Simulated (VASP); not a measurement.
Input of a VASP 6.6.1 run:

Contents of INCAR:

```
PREC = Accurate
ENCUT = 500
EDIFF = 1E-6
ISMEAR = 0
SIGMA = 0.01
LREAL = False
LASPH = True
NELM = 120
ALGO = Normal
ISIF = 2
LWAVE = False
LCHARG = True
LELF = True
LVHAR = True
NBANDS = 26
GGA_COMPAT = False
```

The input KPOINTS:

```
regular mesh
0
Gamma
  6 6 4
```

Contents of POSCAR:

```
CdS
1.0
    3.8523686657      0.0000000000      0.0000000000
   -1.9261843329      3.3362491292      0.0000000000
    0.0000000000      0.0000000000      6.3540937318
Cd S
2 2
Direct
    0.3333333333      0.6666666667      0.0014479203
    0.6666666667      0.3333333333      0.5014479203
    0.3333333333      0.6666666667      0.3735520797
    0.6666666667      0.3333333333      0.8735520797
```

Potentials or basis: VASP PAW LDA potentials, release 64 (Cd, S).

The run is started by

```console
$ cat potpaw_LDA.64/Cd/POTCAR potpaw_LDA.64/S/POTCAR > POTCAR
$ mpirun -np 1 vasp_std > vasp.out
```

What does it give for the pressure?

16.0 GPa.

Estimate the largest force.

0.004 eV/Å.

What does it give for the band gap on the k mesh?

1.36 eV.

Forces in eV/Å, atoms in the order of the input:
```
Cd   0.000  0.000  0.004
Cd   0.000  0.000  0.004
S    0.000  0.000 -0.004
S    0.000  0.000 -0.004
```

Caveat: the cell stands under pressure.

The LDA single point behind this (4 atoms in its input) took 41 s of wall time on one MPI rank of Intel Xeon 8481C. The host was shared, so the time is rough.
